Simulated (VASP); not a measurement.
# AlAs2Os2: relaxation of cell and atoms with PBE

Crystal: AlAs2Os2.

```
Al As Os
1.0
    -1.98091    1.98091    5.19743
     1.98091   -1.98091    5.19743
     1.98091    1.98091   -5.19743
Al As Os
1 2 2
Direct
  0.00000 0.00000 0.00000
  0.25000 0.75000 0.50000
  0.75000 0.25000 0.50000
  0.62600 0.62600 0.00000
  0.37400 0.37400 0.00000
```

```json
{
 "Program": "VASP 6.6.1",
 "Task": "relaxation of cell and atoms",
 "Functional": "PBE",
 "Potentials or basis": "VASP PAW PBE potentials, release 64 (Al, As, Os)",
 "Cutoff": "600 eV",
 "k mesh": "6 × 6 × 6",
 "Occupations": "gaussian, width 0.1 eV",
 "Spin": "no spin polarisation",
 "Dipole correction": "no",
 "Further INCAR settings": "ALGO = Fast; EDIFF = 1e-06; IBRION = 2; EDIFFG = -0.04; NSW = 90; ISIF = 3"
}
```

```
Relaxed volume                        : 17.07 Å³/atom
Relaxed cell                          : a = 6.413 Å, b = 6.413 Å, c = 6.413 Å, α = 145.23°, β = 145.23°, γ = 49.99°
Space group after relaxing (to 0.1 Å) : I4/mmm (No. 139)
Energy gained by relaxing             : 215.0 meV/atom
Ionic steps                           : 13
Pressure after relaxing               : 0.1 GPa
Largest force after relaxing          : 0.019 eV/Å
Band gap on the k mesh                : zero (an odd number of electrons rules out a gap without spin polarisation)
```

Forces on the atoms (eV/Å):
```
Al   0.000  0.000  0.000
As   0.000  0.000  0.000
As   0.000  0.000  0.000
Os   0.000  0.000  0.019
Os   0.000  0.000 -0.019
```

Stress tensor (GPa, compression positive):
```
 0.15  0.00  0.00
 0.00  0.15  0.00
 0.00  0.00 -0.06
```

The path:
```
step  energy change (eV)  largest force (eV/Å)  pressure (GPa)  volume (Å³)
   1              0.0000                2.6538           18.64        81.58
   2              0.4814                0.1128          -18.92       105.99
   3             -0.6091                0.4701           -3.85        90.76
   4             -0.6129                0.5232           -2.84        90.17
   5             -0.8656                0.6351           -2.49        88.65
   6             -0.7628                0.2892            1.73        83.24
   7             -1.0559                0.4786           -1.61        86.69
   8             -1.0624                0.3163           -1.31        86.18
   9             -1.0625                0.3554           -1.39        86.29
  10             -1.0644                0.0403            2.60        84.12
  11             -1.0731                0.1774            0.68        85.13
  12             -1.0731                0.2224           -0.48        85.62
  13             -1.0750                0.0191            0.08        85.37
```

Final structure:
```cif
data_structure
_symmetry_space_group_name_H-M 'P 1'
_symmetry_Int_Tables_number 1
_cell_length_a 6.4135
_cell_length_b 6.4135
_cell_length_c 6.4135
_cell_angle_alpha 145.232
_cell_angle_beta 145.232
_cell_angle_gamma 49.989
_cell_volume 85.37
loop_
_atom_site_label
_atom_site_type_symbol
_atom_site_fract_x
_atom_site_fract_y
_atom_site_fract_z
_atom_site_occupancy
Al1 Al 0.00000 0.00000 0.00000 1
As1 As 0.25000 0.75000 0.50000 1
As2 As 0.75000 0.25000 0.50000 1
Os1 Os 0.61137 0.61137 0.00000 1
Os2 Os 0.38863 0.38863 0.00000 1
```

Levels at points of the mesh, in eV from the Fermi level:
```csv
k point,band 11,band 12,band 13,band 14,band 15,band 16,band 17,band 18
"(0.00, 0.00, 0.00)",-2.00,-1.40,-1.24,-0.08,1.86,1.86,2.07,2.07
"(0.50, 0.00, 0.00)",-2.23,-2.02,-1.79,-0.96,-0.86,0.29,0.83,1.02
"(0.50, 0.50, 0.00)",-2.41,-1.59,-1.32,-0.70,-0.49,0.44,0.52,1.51
"(0.50, 0.50, 0.50)",-1.85,-1.75,-1.53,-1.40,-1.40,-1.09,3.24,3.31
```

Wall time 23 min on 1 thread of Intel(R) Xeon(R) Platinum 8259CL CPU @ 2.50GHz (Skylake/Cascade Lake), on a shared host, peak memory 0.38 GiB.

Caveat: spin-orbit coupling is left out, which moves the levels of the heavy elements.
